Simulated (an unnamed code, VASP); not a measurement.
## Two plane-wave programs on B3F

```
CELL_PARAMETERS angstrom
0.00000 -2.46722 -2.46722
-2.46722 0.00000 -2.46722
2.46722 2.46722 -4.93444
ATOMIC_POSITIONS crystal
B 0.25000 0.25000 0.25000
B 0.75000 0.75000 0.75000
B 0.62500 0.62500 0.12500
B 0.12500 0.12500 0.62500
B 0.87500 0.87500 0.37500
B 0.37500 0.37500 0.87500
F 0.50000 0.50000 0.50000
F 0.00000 0.00000 0.00000
```

Alike in both runs: task single point; functional PBE; k mesh 12 × 12 × 12; occupations gaussian, width 0.1 eV; no spin polarisation.

```csv
,VASP,unnamed code
version,VASP 6.6.1,unnamed code
potentials or method,"VASP PAW PBE potentials, release 64 (B, F), cutoff 600 eV","scalar-relativistic, plane waves, PAW"
valence electrons in the cell,32,32
```

The unnamed code gave:

| Item | Value |
| --- | --- |
| gap on the k mesh at the Fermi level (eV) | none |
| pressure (GPa) | 0.1 |

**Question.** What did VASP give for the same quantities?

**Answer.** gap on the k mesh at the Fermi level (eV): none; pressure (GPa): -0.2.

A gap of «none» marks a metal or a gap that the smearing closes.

Time and hardware:

- unnamed code: 21 s of wall time on 1 thread of an Arm Neoverse N1, started by `dft run input.yaml --threads 1 --pin off --max-ram 2560MiB --backend cpu --events-out ev --progress --plain --runs-dir out`.

Each time is that of a single run on a shared host, so it is rough. A time includes anything else that the run computed. The unnamed code was a development build. These times show the scale of the cost.
